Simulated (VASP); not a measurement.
# GaSb (P1) in VASP: single point with PBE

Aim: the single point of GaSb with PBE.

Program: VASP 6.6.1. These are calculated values, not measurements. Logs are shortened: lines on timing, memory, paths and dates and some standing lists are left out, and cuts for length are marked.

## (1) The cell of the first run

The typed cell holds 8 atoms: a = 4.401 Å, b = 7.605 Å, c = 7.605 Å, α = 109.36°, β = 90.00°, γ = 90.01°.

## (2) Single point, PBE

INCAR

```
PREC = Accurate
ENCUT = 500
EDIFF = 1E-6
ISMEAR = 0
SIGMA = 0.2
LREAL = False
LASPH = True
NELM = 120
ALGO = Normal
ISIF = 2
LWAVE = False
LCHARG = True
GGA = PE
LELF = True
LVHAR = True
NBANDS = 46
GGA_COMPAT = False
```

KPOINTS

```
regular mesh
0
Gamma
  6 4 4
```

POSCAR

```
GaSb
1.0
   -3.1120538753      0.0002026348     -3.1123916847
   -3.1087104397     -6.2054231600      3.1090017483
   -3.1087218968      6.2054868263      3.1089144691
Ga Sb
4 4
Direct
    0.5002680952      0.5002998801      1.0001721513
    1.0001854991      0.9999157682     -0.0002028783
    0.0000522736      0.4997482949      0.4997769980
    0.4994397671      1.0001245917      0.5001643765
    0.5000664812      0.6250477802      0.3751802932
   -0.0004971184      0.1247469400      0.3748813432
    0.0003006887      0.6248906382      0.8748491641
    0.5001843136      0.1252261066      0.8751785518
```

Potentials or basis: VASP PAW PBE potentials, release 64 (Ga_d, Sb).

On the command line:

```
cat potpaw_PBE.64/Ga_d/POTCAR potpaw_PBE.64/Sb/POTCAR > POTCAR
mpirun -np 1 vasp_std > vasp.out
```

OUTCAR:

```text
PREC = Accurate
   ENCUT = 500
   EDIFF = 1E-6
   ISMEAR = 0
   LREAL = False
   LASPH = True
   NELM = 120
   ISIF = 2
   GGA = PE

 ion  position               nearest neighbor table
   1  0.500  0.500  0.000-   5 2.69   8 2.69   7 2.69   7 2.69
   2  0.000  1.000  1.000-   7 2.69   6 2.69   8 2.69   8 2.69
   3  0.000  0.500  0.500-   6 2.69   7 2.69   5 2.69   5 2.69
   4  0.499  0.000  0.500-   8 2.69   5 2.69   6 2.69   6 2.69
   5  0.500  0.625  0.375-   1 2.69   4 2.69   3 2.69   3 2.69
   6  1.000  0.125  0.375-   3 2.69   2 2.69   4 2.69   4 2.69
   7  0.000  0.625  0.875-   2 2.69   3 2.69   1 2.69   1 2.69
   8  0.500  0.125  0.875-   4 2.69   1 2.69   2 2.69   2 2.69

  LATTYP: Found a triclinic cell.
 ALAT       =     8.7865056718
 B/A-ratio  =     0.5009212809
 C/A-ratio  =     0.8655433359
 COS(alpha) =     0.0000117131
 COS(beta)  =     0.2870050345
 COS(gamma) =     0.5008381661

  Lattice vectors:

 A1 = (  -6.2207643150,  -6.2052205252,  -0.0033899364)
 A2 = (  -3.1120538753,   0.0002026348,  -3.1123916847)
 A3 = (   3.1087218968,  -6.2054868263,  -3.1089144691)

Analysis of symmetry for initial positions (statically):
=====================================================================
 Subroutine PRICEL returns:
 Original cell was already a primitive cell.

 Routine SETGRP: Setting up the symmetry group for a
 triclinic supercell.

 Subroutine GETGRP returns: Found  1 space group operations
 (whereof  1 operations were pure point group operations)
 out of a pool of  2 trial point group operations.

The static configuration has the point symmetry C_1 .

Analysis of symmetry for dynamics (positions and initial velocities):
=====================================================================
 Subroutine PRICEL returns:
 Original cell was already a primitive cell.

 Routine SETGRP: Setting up the symmetry group for a
 triclinic supercell.

 Subroutine GETGRP returns: Found  1 space group operations
 (whereof  1 operations were pure point group operations)
 out of a pool of  2 trial point group operations.

The dynamic configuration has the point symmetry C_1 .

 Subroutine INISYM returns: Found  1 space group operations
 (whereof  1 operations are pure point group operations),
 and found     1 'primitive' translations

----------------------------------------------------------------------------------------

                                     Primitive cell

  volume of cell :     240.1609

  direct lattice vectors                    reciprocal lattice vectors
    -3.112053875  0.000202635 -3.112391685    -0.160663131 -0.000001278 -0.160650628
    -3.108710440 -6.205423160  3.109001748    -0.080423321 -0.080573778  0.080409346
    -3.108721897  6.205486826  3.108914469    -0.080417249  0.080574760  0.080413767

  length of vectors
     4.401347676  7.605080477  7.605101430     0.227203139  0.139376135  0.139375751

  position of ions in fractional coordinates (direct lattice)
     0.500268095  0.500299880  0.000172151
     0.000185499  0.999915768  0.999797122
     0.000052274  0.499748295  0.499776998
     0.499439767  0.000124592  0.500164377
     0.500066481  0.625047780  0.375180293
     0.999502882  0.124746940  0.374881343
     0.000300689  0.624890638  0.874849164
     0.500184314  0.125226107  0.875178552

  ion indices of the primitive-cell ions
   primitive index   ion index
                 1           1
                 2           2
                 3           3
                 4           4
                 5           5
                 6           6
                 7           7
                 8           8

----------------------------------------------------------------------------------------

 KPOINTS: regular mesh

Automatic generation of k-mesh.
 Grid dimensions read from file:
 generate k-points for:    6    4    4

 Generating k-lattice:

  Cartesian coordinates                     Fractional coordinates (reciprocal lattice)
    -0.026777189 -0.000000213 -0.026775105     0.166666667 -0.000000000 -0.000000000
    -0.020105830 -0.020143444  0.020102336     0.000000000  0.250000000  0.000000000
    -0.020104312  0.020143690  0.020103442     0.000000000  0.000000000  0.250000000

  Length of vectors
     0.037867190  0.034844034  0.034843938

  Shift w.r.t. Gamma in fractional coordinates (k-lattice)
     0.000000000  0.000000000  0.000000000

 Subroutine IBZKPT returns following result:
 ===========================================

 Found     52 irreducible k-points:

 Following reciprocal coordinates:
            Coordinates               Weight
  0.000000  0.000000  0.000000      1.000000
  0.166667 -0.000000 -0.000000      2.000000
  0.333333 -0.000000  0.000000      2.000000
  0.500000 -0.000000  0.000000      1.000000
  0.000000  0.250000 -0.000000      2.000000
  0.166667  0.250000  0.000000      2.000000
[... 16 lines left out ...]
  0.333333  0.250000  0.250000      2.000000
  0.500000  0.250000  0.250000      2.000000
 [... further k-points ...]
   k-points           NKPTS =     52   k-points in BZ     NKDIM =     52   number of bands    NBANDS=     46
   number of dos      NEDOS =    301   number of ions     NIONS =      8
   total plane-waves  NPLWV = 100352
   dimension x,y,z NGX =    32 NGY =   56 NGZ =   56
   dimension x,y,z NGXF=    64 NGYF=  112 NGZF=  112
   ions per type =               4   4
   NGX,Y,Z   is equivalent  to a cutoff of  12.09, 12.24, 12.24 a.u.
   NGXF,Y,Z  is equivalent  to a cutoff of  24.17, 24.48, 24.48 a.u.
 SYSTEM =  unknown system
   PREC   = accura    normal or accurate (medium, high low for compatibility)
   ISTART =      0    job   : 0-new  1-cont  2-samecut
   ICHARG =      2    charge: 1-file 2-atom 10-const
   ISPIN  =      1    spin polarized calculation?
   LNONCOLLINEAR =      F non collinear calculations
   LSORBIT =      F    spin-orbit coupling
   LASPH  =      T    aspherical Exc in radial PAW
   ENCUT  =  500.0 eV  36.75 Ry    6.06 a.u.   8.02 13.87 13.87*2*pi/ulx,y,z
   NELM   =    120;   NELMIN=  2; NELMDL= -5     # of ELM steps
   EDIFF  = 0.1E-05   stopping-criterion for ELM
   LREAL  =      F    real-space projection
   EDIFFG = 0.1E-04   stopping-criterion for IOM
   NSW    =      0    number of steps for IOM
   IBRION =     -1    ionic relax: 0-MD 1-quasi-New 2-CG
   NFREE  =      0    steps in history (QN), initial steepest desc. (CG)
   ISIF   =      2    stress and relaxation
   ISYM   =      2    0-nonsym 1-usesym 2-fastsym
   POTIM  = 0.5000    time-step for ionic-motion
   TEBEG  =    0.0;   TEEND  =   0.0 temperature during run
   PSTRESS=    0.0 pullay stress
   NELECT =      72.0000    total number of electrons
   NUPDOWN=      -1.0000    fix difference up-down
   EMIN   =  10.00;   EMAX   =-10.00  energy-range for DOS
   EFERMI =   0.00;   METHOD = LEGACY
   ISMEAR =     0;   SIGMA  =   0.20  broadening in eV -4-tet -1-fermi 0-gaus
   EFERMI_NEDOS =   21; number of points for ismear=-14 and -15
   IALGO  =     38    algorithm
   IMIX   =      4    mixing-type and parameters
     AMIX     =   0.40;   BMIX     =  1.00
     AMIX_MAG =   1.60;   BMIX_MAG =  1.00
  volume/ion in A,a.u.               =      30.02       202.59
  Fermi-wavevector in a.u.,A,eV,Ry     =   1.095683  2.070541 16.334082  1.200521
  Thomas-Fermi vector in A             =   2.232011
   LORBIT       =      0    0 simple, 1 ext, 2 COOP (PROOUT), +10 PAW based schemes
   GGA     = PE    functional components
   LHFCALC =     F    Hartree Fock is set to
   AEXX    =    0.0000 exact exchange contribution
   IVDW    =     0    specifies the selected vdW correction
   LEPSILON=     F    determine dielectric tensor
   LRPA    =     F    only Hartree local field effects (RPA)
 non-spin polarized calculation
 Gauss-broadening in eV      SIGMA  =   0.20
  energy-cutoff  :      500.00
  volume of cell :      240.16
 maximum number of plane-waves:      6152
   NGX = 17   NGY = 27   NGZ = 27

 number of electron      72.0000023 magnetization

 Free energy of the ion-electron system (eV)
  ---------------------------------------------------
  ext. energy  EPLUGINS =         0.00000000
  ---------------------------------------------------
  free energy    TOTEN  =       -29.46347552 eV

  energy without entropy =      -29.45698767  energy(sigma->0) =      -29.46023160

 E-fermi :   4.4686     XC(G=0):  -8.8819

 val. band max:        4.4055103000   @ k =   0.0000   0.0000   0.0000
 cond. band min:       4.7000642446   @ k =   0.0000   0.0000   0.0000
 fundamental gap:      0.2945539446
 Fermi energy:         4.4685763127

 k-point     1 :       0.0000    0.0000    0.0000
  band No.  band energies     occupation
      1     -10.5873      2.00000
      2     -10.5732      2.00000
      3     -10.5732      2.00000
      4     -10.5511      2.00000
      5     -10.5500      2.00000
      6     -10.5496      2.00000
[... 38 lines left out ...]
     45       8.1420      0.00000
     46       8.1485      0.00000

 k-point     2 :       0.1667   -0.0000   -0.0000
  band No.  band energies     occupation
      1     -10.5848      2.00000
      2     -10.5753      2.00000
      3     -10.5753      2.00000
      4     -10.5543      2.00000
      5     -10.5497      2.00000
      6     -10.5472      2.00000
[... 38 lines left out ...]
     45       7.8725      0.00000
     46       8.0920      0.00000

 k-point     3 :       0.3333   -0.0000    0.0000
  band No.  band energies     occupation
      1     -10.5799      2.00000
      2     -10.5799      2.00000
      3     -10.5793      2.00000
      4     -10.5637      2.00000
      5     -10.5457      2.00000
      6     -10.5426      2.00000
[... 1018 lines left out ...]
     45       9.0214      0.00000
     46       9.2644      0.00000

 k-point    24 :       0.5000    0.2500    0.2500
  band No.  band energies     occupation
      1     -10.5808      2.00000
      2     -10.5808      2.00000
      3     -10.5772      2.00000
      4     -10.5772      2.00000
      5     -10.5391      2.00000
      6     -10.5391      2.00000
[... 38 lines left out ...]
     45       9.5473      0.00000
     46       9.5573      0.00000

 [... further k-points ...]

------------------------ aborting loop because EDIFF is reached ----------------------------------------

  FORCE on cell =-STRESS in cart. coord.  units (eV):
  Direction    XX          YY          ZZ          XY          YZ          ZX
  --------------------------------------------------------------------------------------
  -------------------------------------------------------------------------------------
  Total        0.1165531      0.1129609      0.1108453      0.0007872      0.0004044      0.0007578
  in kB        0.7775570      0.7535925      0.7394783      0.0052517      0.0026976      0.0050554
  external PRESSURE =       0.7568759 kB  Pullay stress =       0.0000000 kB

 VOLUME and BASIS-vectors are now :
 -----------------------------------------------------------------------------
  energy-cutoff  :      500.00
  volume of cell :      240.16
      direct lattice vectors                 reciprocal lattice vectors
    -3.112053875  0.000202635 -3.112391685    -0.160663131 -0.000001278 -0.160650628
    -3.108710440 -6.205423160  3.109001748    -0.080423321 -0.080573778  0.080409346
    -3.108721897  6.205486826  3.108914469    -0.080417249  0.080574760  0.080413767

 POSITION                                       TOTAL-FORCE (eV/Angst)
 -----------------------------------------------------------------------------------
     -3.11268     -3.10340     -0.00106         0.001492      0.000280     -0.001818
     -6.21712     -0.00067      6.21645        -0.000878      0.000353      0.001319
     -3.10740      0.00021      3.10732        -0.001800      0.000562      0.001406
     -3.10954      3.10309      0.00090        -0.000393      0.000526     -0.002281
     -4.66566     -1.55041      1.55328         0.001151     -0.001419      0.000136
     -4.66371      1.55242     -1.55753        -0.001369     -0.001154     -0.000537
     -4.66320      1.55115      4.66168        -0.000143      0.000036      0.002273
     -4.66658      4.65393      1.55341         0.001940      0.000817     -0.000497
 -----------------------------------------------------------------------------------
    total drift:                               -0.000007      0.000249      0.000021

  FREE ENERGIE OF THE ION-ELECTRON SYSTEM (eV)
  ---------------------------------------------------
  free  energy   TOTEN  =       -29.4634755246 eV

  energy  without entropy=      -29.4569876684  energy(sigma->0) =      -29.46023160
```

Run time: 11 min. Hardware: 1 thread of Oxide Virtual Turin-like, shared host; peak memory 0.54 GiB.

What came out:

```yaml
Free_energy: -29.4635 eV
Pressure: 0.1 GPa
Band_gap_on_the_k_mesh: 0.01 eV
```

Forces in eV/Å, atoms in the order of the input:
```
Ga   0.001  0.000 -0.002
Ga  -0.001  0.000  0.001
Ga  -0.002  0.001  0.001
Ga   0.000  0.001 -0.002
Sb   0.001 -0.001  0.000
Sb  -0.001 -0.001 -0.001
Sb   0.000  0.000  0.002
Sb   0.002  0.001  0.000
```

Levels at points of the mesh, in eV from the valence-band top:
| k point | band 32 | band 33 | band 34 | band 35 | band 36 | band 37 | band 38 | band 39 | band 40 | band 41 |
| --- | --- | --- | --- | --- | --- | --- | --- | --- | --- | --- |
| (0.00, 0.00, 0.00) | -1.07 | -1.07 | -0.29 | 0.00 | 0.00 | 0.01 | 0.31 | 0.31 | 0.94 | 1.33 |
| (0.50, 0.00, 0.00) | -2.99 | -2.92 | -2.92 | -1.15 | -1.15 | 1.91 | 1.91 | 3.53 | 3.53 | 4.32 |
| (0.00, 0.50, 0.00) | -1.87 | -0.66 | -0.66 | -0.64 | -0.64 | 0.69 | 0.69 | 1.59 | 1.59 | 3.61 |
| (0.50, 0.50, 0.00) | -2.90 | -1.85 | -1.85 | -1.85 | -1.85 | 1.61 | 1.61 | 1.61 | 1.61 | 3.83 |
| (0.00, 0.00, 0.50) | -1.87 | -0.66 | -0.66 | -0.64 | -0.64 | 0.69 | 0.69 | 1.59 | 1.59 | 3.61 |
| (0.50, 0.00, 0.50) | -2.90 | -1.85 | -1.85 | -1.85 | -1.85 | 1.61 | 1.61 | 1.61 | 1.62 | 3.83 |
| (0.00, 0.50, 0.50) | -1.56 | -1.55 | -1.55 | -1.16 | -1.15 | 1.28 | 1.28 | 1.90 | 1.90 | 2.64 |
| (0.50, 0.50, 0.50) | -2.40 | -1.08 | -1.08 | -1.07 | -1.07 | 0.31 | 0.32 | 0.96 | 0.96 | 1.35 |

Caveat: the smearing spreads over this small gap; semilocal functionals underestimate gaps, and a narrow one can read as zero; spin-orbit coupling is left out, which moves the levels of the heavy elements. A k mesh can miss the band edges.

The gap in the log of VASP goes by the Fermi energy; the results here count the filled bands.